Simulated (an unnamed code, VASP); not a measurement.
## SiO2 in VASP and in the unnamed code

```
Si O
1.0
     4.97270    0.00000    0.00000
     0.00000    4.97270    0.00000
     0.00000    0.00000    6.92570
Si O
4 8
Direct
  0.30070 0.30070 0.00000
  0.19930 0.80070 0.25000
  0.69930 0.69930 0.50000
  0.80070 0.19930 0.75000
  0.23900 0.10410 0.17870
  0.39590 0.73900 0.42870
  0.76100 0.89590 0.67870
  0.60410 0.26100 0.92870
  0.73900 0.39590 0.57130
  0.89590 0.76100 0.32130
  0.26100 0.60410 0.07130
  0.10410 0.23900 0.82130
```

Alike in both runs: task relaxation of the atoms; functional PBE; k mesh 6 × 6 × 5; occupations fermi-dirac, width 0.02 eV; no spin polarisation.

```csv
,VASP,unnamed code
version,VASP 6.6.1,unnamed code
potentials or method,"VASP PAW PBE potentials, release 64 (Si, O)","plane-wave PAW, scalar-relativistic"
plane-wave cutoff (eV),520,420
valence electrons in the cell,64,64
```

|  | VASP | unnamed code | unnamed code less VASP |
| --- | --- | --- | --- |
| gap on the k mesh at the Fermi level, each at its own relaxed structure (eV) | 5.62 | 5.62 | +0.003 |

The unnamed code's warnings: stress scf threshold loose.

Cost of the runs:

- unnamed code: 10 s of wall time on 4 threads of an Intel Xeon 6975P-C (Granite Rapids), started by `dft run input.yaml --threads 4 --pin off --max-ram 8192MiB --backend cpu --events-out ev --progress --plain --runs-dir out`.

Each time is that of a single run on a host shared with other jobs, which can slow it. The unnamed code's time covers its whole relaxation, of 5 steps. The unnamed code was a development build. These times show the scale of the cost.
